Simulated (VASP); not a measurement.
**Sr: elastic constants with PBE+D3(BJ)**

The system is Sr.

```
Sr
1.0
     0.00000    3.04235    3.04235
     3.04235    0.00000    3.04235
     3.04235    3.04235    0.00000
Sr
1
Direct
  0.00000 0.00000 0.00000
```

```json
{
  "Program": "VASP 6.6.1",
  "Task": "elastic constants",
  "Functional": "PBE",
  "Dispersion": "D3(BJ)",
  "Potentials or basis": "VASP PAW PBE potentials, release 64 (Sr_sv)",
  "Cutoff": "500 eV",
  "k mesh": "6 × 6 × 6",
  "Occupations": "fermi-dirac, width 0.1 eV",
  "Spin": "no spin polarisation",
  "Dipole correction": "no",
  "Ions in elastic constants": "relaxed",
  "Further INCAR settings": "ALGO = Normal; EDIFF = 1e-08; IBRION = 6; POTIM = 0.015; NSW = 1; ISIF = 3"
}
```

```yaml
Elastic_constants_C11_C12_C44: 11, 10, 8 GPa
Voigt_bulk_modulus: 10 GPa
Dispersion_energy_per_atom: -0.191 eV
```

Elastic tensor in Voigt notation (GPa, in the Cartesian axes of the cell as first typed):
```
11 10 10  0  0  0
10 11 10  0  0  0
10 10 11  0  0  0
 0  0  0  8  0  0
 0  0  0  0  8  0
 0  0  0  0  0  8
```

Clamped-ion elastic tensor (GPa):
```
11 10 10  0  0  0
10 11 10  0  0  0
10 10 11  0  0  0
 0  0  0  8  0  0
 0  0  0  0  8  0
 0  0  0  0  0  8
```

Note on the elastic constants: the cell is under a tension of 0.76 GPa (a pressure of −0.76 GPa), the mean of the first three numbers on OUTCAR's first "in kB" line. VASP's IBRION = 6 tables leave the pressure out of the nine constants of the upper-left block (C11, C12, …, C33). This is a convention, and it matters only for a stressed cell: the moduli and the test of stability need the slopes of stress against strain, which include it. So 0.76 GPa was taken from those nine, and the others, such as C44, are unchanged.

Run time: 3 min on 1 thread of Intel(R) Xeon(R) Platinum 8259CL CPU @ 2.50GHz (Skylake/Cascade Lake), on a shared host, peak memory 0.24 GiB.
